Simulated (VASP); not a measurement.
# GaSb (F-43m) in VASP: single point with PBE

Aim: the single point of GaSb with PBE.

All numbers are computed with VASP 6.6.1; they aren't measurements. Logs are shortened: lines on timing, memory, paths and dates and some standing lists are left out, and cuts for length are marked.

## 1. The cell of the first run

Symmetry: F-43m, No. 216, cubic system. The conventional cell has a = 6.214 Å, b = 6.214 Å, c = 6.214 Å, α = 90.00°, β = 90.00°, γ = 90.00°. Ga (site symmetry -43m) has 4 Sb at 2.69 Å within 3.5 Å. Sb (site symmetry -43m) has 4 Ga at 2.69 Å within 3.5 Å.

## 2. Single point, PBE

Input file INCAR:

```
SYSTEM = GaSb
PREC = Accurate
ENCUT = 500
EDIFF = 1E-6
ISMEAR = 0
SIGMA = 0.1
LREAL = .FALSE.
LASPH = .TRUE.
NELM = 120
ALGO = Normal
ISIF = 2
LWAVE = .FALSE.
LCHARG = .TRUE.
GGA = PE
LELF = .TRUE.
LVHAR = .TRUE.
NBANDS = 16
GGA_COMPAT = .FALSE.
```

Input file KPOINTS:

```
regular mesh
0
G
  12 12 12
  0 0 0
```

Input file POSCAR:

```
GaSb
1.0
    0.0000000000      3.1071657097      3.1071657097
    3.1071657097      0.0000000000      3.1071657097
    3.1071657097      3.1071657097      0.0000000000
Ga Sb
1 1
Direct
    0.0000000000      0.0000000000      0.0000000000
    0.2500000000      0.2500000000      0.2500000000
```

Potentials or basis: VASP PAW PBE potentials, release 64 (Ga_d, Sb).

Started as:

```console
> cat potpaw_PBE.64/Ga_d/POTCAR potpaw_PBE.64/Sb/POTCAR > POTCAR
> mpirun -np 1 vasp_std > vasp.out
```

OUTCAR:

```text
SYSTEM = GaSb
   PREC = Accurate
   ENCUT = 500
   EDIFF = 1E-6
   ISMEAR = 0
   LREAL = .FALSE.
   LASPH = .TRUE.
   NELM = 120
   ISIF = 2
   GGA = PE

 ion  position               nearest neighbor table
   1  0.000  0.000  0.000-   2 2.69   2 2.69   2 2.69   2 2.69
   2  0.250  0.250  0.250-   1 2.69   1 2.69   1 2.69   1 2.69

  LATTYP: Found a face centered cubic cell.
 ALAT       =     6.2143314194

  Lattice vectors:

 A1 = (   0.0000000000,   3.1071657097,   3.1071657097)
 A2 = (   3.1071657097,   0.0000000000,   3.1071657097)
 A3 = (   3.1071657097,   3.1071657097,   0.0000000000)

Analysis of symmetry for initial positions (statically):
=====================================================================
 Subroutine PRICEL returns:
 Original cell was already a primitive cell.

 Routine SETGRP: Setting up the symmetry group for a
 face centered cubic supercell.

 Subroutine GETGRP returns: Found 24 space group operations
 (whereof 24 operations were pure point group operations)
 out of a pool of 48 trial point group operations.

The static configuration has the point symmetry T_d .

Analysis of symmetry for dynamics (positions and initial velocities):
=====================================================================
 Subroutine PRICEL returns:
 Original cell was already a primitive cell.

 Routine SETGRP: Setting up the symmetry group for a
 face centered cubic supercell.

 Subroutine GETGRP returns: Found 24 space group operations
 (whereof 24 operations were pure point group operations)
 out of a pool of 48 trial point group operations.

The dynamic configuration has the point symmetry T_d .

 Subroutine INISYM returns: Found 24 space group operations
 (whereof 24 operations are pure point group operations),
 and found     1 'primitive' translations

----------------------------------------------------------------------------------------

                                     Primitive cell

  volume of cell :      59.9961

  direct lattice vectors                    reciprocal lattice vectors
     0.000000000  3.107165710  3.107165710    -0.160918357  0.160918357  0.160918357
     3.107165710  0.000000000  3.107165710     0.160918357 -0.160918357  0.160918357
     3.107165710  3.107165710  0.000000000     0.160918357  0.160918357 -0.160918357

  length of vectors
     4.394195887  4.394195887  4.394195887     0.278718770  0.278718770  0.278718770

  position of ions in fractional coordinates (direct lattice)
     0.000000000  0.000000000  0.000000000
     0.250000000  0.250000000  0.250000000

  ion indices of the primitive-cell ions
   primitive index   ion index
                 1           1
                 2           2

----------------------------------------------------------------------------------------

 KPOINTS: regular mesh

Automatic generation of k-mesh.
 Grid dimensions read from file:
 generate k-points for:   12   12   12

 Generating k-lattice:

  Cartesian coordinates                     Fractional coordinates (reciprocal lattice)
    -0.013409863  0.013409863  0.013409863     0.083333333  0.000000000  0.000000000
     0.013409863 -0.013409863  0.013409863     0.000000000  0.083333333  0.000000000
     0.013409863  0.013409863 -0.013409863     0.000000000  0.000000000  0.083333333

  Length of vectors
     0.023226564  0.023226564  0.023226564

  Shift w.r.t. Gamma in fractional coordinates (k-lattice)
     0.000000000  0.000000000  0.000000000

 Subroutine IBZKPT returns following result:
 ===========================================

 Found     72 irreducible k-points:

 Following reciprocal coordinates:
            Coordinates               Weight
  0.000000  0.000000  0.000000      1.000000
  0.083333  0.000000  0.000000      8.000000
  0.166667  0.000000  0.000000      8.000000
  0.250000  0.000000  0.000000      8.000000
  0.333333  0.000000  0.000000      8.000000
  0.416667  0.000000  0.000000      8.000000
[... 16 lines left out ...]
  0.500000  0.166667  0.000000     24.000000
 -0.416667  0.166667  0.000000     24.000000
 [... further k-points ...]
   k-points           NKPTS =     72   k-points in BZ     NKDIM =     72   number of bands    NBANDS=     16
   number of dos      NEDOS =    301   number of ions     NIONS =      2
   total plane-waves  NPLWV =  32768
   dimension x,y,z NGX =    32 NGY =   32 NGZ =   32
   dimension x,y,z NGXF=    64 NGYF=   64 NGZF=   64
   ions per type =               1   1
   NGX,Y,Z   is equivalent  to a cutoff of  12.11, 12.11, 12.11 a.u.
   NGXF,Y,Z  is equivalent  to a cutoff of  24.21, 24.21, 24.21 a.u.
 SYSTEM =  GaSb
   PREC   = accura    normal or accurate (medium, high low for compatibility)
   ISTART =      0    job   : 0-new  1-cont  2-samecut
   ICHARG =      2    charge: 1-file 2-atom 10-const
   ISPIN  =      1    spin polarized calculation?
   LNONCOLLINEAR =      F non collinear calculations
   LSORBIT =      F    spin-orbit coupling
   LASPH  =      T    aspherical Exc in radial PAW
   ENCUT  =  500.0 eV  36.75 Ry    6.06 a.u.   8.01  8.01  8.01*2*pi/ulx,y,z
   NELM   =    120;   NELMIN=  2; NELMDL= -5     # of ELM steps
   EDIFF  = 0.1E-05   stopping-criterion for ELM
   LREAL  =      F    real-space projection
   EDIFFG = 0.1E-04   stopping-criterion for IOM
   NSW    =      0    number of steps for IOM
   IBRION =     -1    ionic relax: 0-MD 1-quasi-New 2-CG
   NFREE  =      0    steps in history (QN), initial steepest desc. (CG)
   ISIF   =      2    stress and relaxation
   ISYM   =      2    0-nonsym 1-usesym 2-fastsym
   POTIM  = 0.5000    time-step for ionic-motion
   TEBEG  =    0.0;   TEEND  =   0.0 temperature during run
   PSTRESS=    0.0 pullay stress
   NELECT =      18.0000    total number of electrons
   NUPDOWN=      -1.0000    fix difference up-down
   EMIN   =  10.00;   EMAX   =-10.00  energy-range for DOS
   EFERMI =   0.00;   METHOD = LEGACY
   ISMEAR =     0;   SIGMA  =   0.10  broadening in eV -4-tet -1-fermi 0-gaus
   EFERMI_NEDOS =   21; number of points for ismear=-14 and -15
   IALGO  =     38    algorithm
   IMIX   =      4    mixing-type and parameters
     AMIX     =   0.40;   BMIX     =  1.00
     AMIX_MAG =   1.60;   BMIX_MAG =  1.00
  volume/ion in A,a.u.               =      30.00       202.44
  Fermi-wavevector in a.u.,A,eV,Ry     =   1.095951  2.071048 16.342083  1.201109
  Thomas-Fermi vector in A             =   2.232284
   LORBIT       =      0    0 simple, 1 ext, 2 COOP (PROOUT), +10 PAW based schemes
   GGA     = PE    functional components
   LHFCALC =     F    Hartree Fock is set to
   AEXX    =    0.0000 exact exchange contribution
   IVDW    =     0    specifies the selected vdW correction
   LEPSILON=     F    determine dielectric tensor
   LRPA    =     F    only Hartree local field effects (RPA)
 non-spin polarized calculation
 Gauss-broadening in eV      SIGMA  =   0.10
  energy-cutoff  :      500.00
  volume of cell :       60.00
 maximum number of plane-waves:      1546
   NGX = 17   NGY = 17   NGZ = 17

 number of electron      18.0000015 magnetization

 Free energy of the ion-electron system (eV)
  ---------------------------------------------------
  ext. energy  EPLUGINS =         0.00000000
  ---------------------------------------------------
  free energy    TOTEN  =        -7.37301668 eV

  energy without entropy =       -7.37287981  energy(sigma->0) =       -7.37294825

 E-fermi :   4.4514     XC(G=0):  -8.8863

 val. band max:        4.4018655531   @ k =   0.0000   0.0000   0.0000
 cond. band min:       4.7120699144   @ k =   0.5000   0.0000   0.0000
 fundamental gap:      0.3102043613
 Fermi energy:         4.4513798879

 k-point     1 :       0.0000    0.0000    0.0000
  band No.  band energies     occupation
      1     -10.5455      2.00000
      2     -10.5455      2.00000
      3     -10.5455      2.00000
      4     -10.5025      2.00000
      5     -10.5025      2.00000
      6      -6.7583      2.00000
[... 8 lines left out ...]
     15      12.9051      0.00000
     16      12.9051      0.00000

 k-point     2 :       0.0833    0.0000    0.0000
  band No.  band energies     occupation
      1     -10.5470      2.00000
      2     -10.5448      2.00000
      3     -10.5448      2.00000
      4     -10.5026      2.00000
      5     -10.5026      2.00000
      6      -6.6909      2.00000
[... 8 lines left out ...]
     15      12.4294      0.00000
     16      12.4294      0.00000

 k-point     3 :       0.1667    0.0000    0.0000
  band No.  band energies     occupation
      1     -10.5512      2.00000
      2     -10.5429      2.00000
      3     -10.5429      2.00000
      4     -10.5028      2.00000
      5     -10.5028      2.00000
      6      -6.4929      2.00000
[... 8 lines left out ...]
     15      11.9758      0.00000
     16      11.9758      0.00000

 k-point     4 :       0.2500    0.0000    0.0000
  band No.  band energies     occupation
      1     -10.5569      2.00000
      2     -10.5405      2.00000
      3     -10.5405      2.00000
      4     -10.5028      2.00000
      5     -10.5028      2.00000
      6      -6.1801      2.00000
[... 8 lines left out ...]
     15      11.9474      0.00000
     16      11.9474      0.00000
[... 324 lines left out ...]
 k-point    22 :       0.4167    0.1667    0.0000
  band No.  band energies     occupation
      1     -10.5688      2.00000
      2     -10.5351      2.00000
      3     -10.5339      2.00000
      4     -10.5056      2.00000
      5     -10.5012      2.00000
      6      -5.4404      2.00000
[... 8 lines left out ...]
     15      13.3400      0.00000
     16      14.1315      0.00000

 k-point    23 :       0.5000    0.1667    0.0000
  band No.  band energies     occupation
      1     -10.5708      2.00000
      2     -10.5345      2.00000
      3     -10.5333      2.00000
      4     -10.5047      2.00000
      5     -10.5017      2.00000
      6      -5.1233      2.00000
[... 8 lines left out ...]
     15      13.9583      0.00000
     16      14.1832      0.00000

 k-point    24 :      -0.4167    0.1667    0.0000
  band No.  band energies     occupation
      1     -10.5706      2.00000
      2     -10.5345      2.00000
      3     -10.5337      2.00000
      4     -10.5038      2.00000
      5     -10.5025      2.00000
      6      -5.0719      2.00000
[... 8 lines left out ...]
     15      12.9852      0.00000
     16      13.4297      0.00000

 [... further k-points ...]

------------------------ aborting loop because EDIFF is reached ----------------------------------------

  FORCE on cell =-STRESS in cart. coord.  units (eV):
  Direction    XX          YY          ZZ          XY          YZ          ZX
  --------------------------------------------------------------------------------------
  -------------------------------------------------------------------------------------
  Total        0.0210201      0.0210201      0.0210201      0.0000000      0.0000000     -0.0000000
  in kB        0.5613359      0.5613359      0.5613359      0.0000000      0.0000000     -0.0000000
  external PRESSURE =       0.5613359 kB  Pullay stress =       0.0000000 kB

 VOLUME and BASIS-vectors are now :
 -----------------------------------------------------------------------------
  energy-cutoff  :      500.00
  volume of cell :       60.00
      direct lattice vectors                 reciprocal lattice vectors
     0.000000000  3.107165710  3.107165710    -0.160918357  0.160918357  0.160918357
     3.107165710  0.000000000  3.107165710     0.160918357 -0.160918357  0.160918357
     3.107165710  3.107165710  0.000000000     0.160918357  0.160918357 -0.160918357

 POSITION                                       TOTAL-FORCE (eV/Angst)
 -----------------------------------------------------------------------------------
      0.00000      0.00000      0.00000        -0.000000     -0.000000     -0.000000
      1.55358      1.55358      1.55358         0.000000      0.000000      0.000000
 -----------------------------------------------------------------------------------
    total drift:                                0.000001      0.000001      0.000001

  FREE ENERGIE OF THE ION-ELECTRON SYSTEM (eV)
  ---------------------------------------------------
  free  energy   TOTEN  =        -7.3730166835 eV

  energy  without entropy=       -7.3728798136  energy(sigma->0) =       -7.37294825
```

It took 51 s on 1 thread of Intel Xeon (Emerald Rapids), shared host; peak memory 0.22 GiB.

Results:

- Free energy: -7.3730 eV
- Pressure: 0.1 GPa
- Band gap on the k mesh: zero (filled and empty bands touch)

Caveat: semilocal functionals underestimate gaps, and a narrow one can read as zero; spin-orbit coupling is left out, which moves the levels of the heavy elements.

The gap in the log of VASP goes by the Fermi energy; the results here count the filled bands.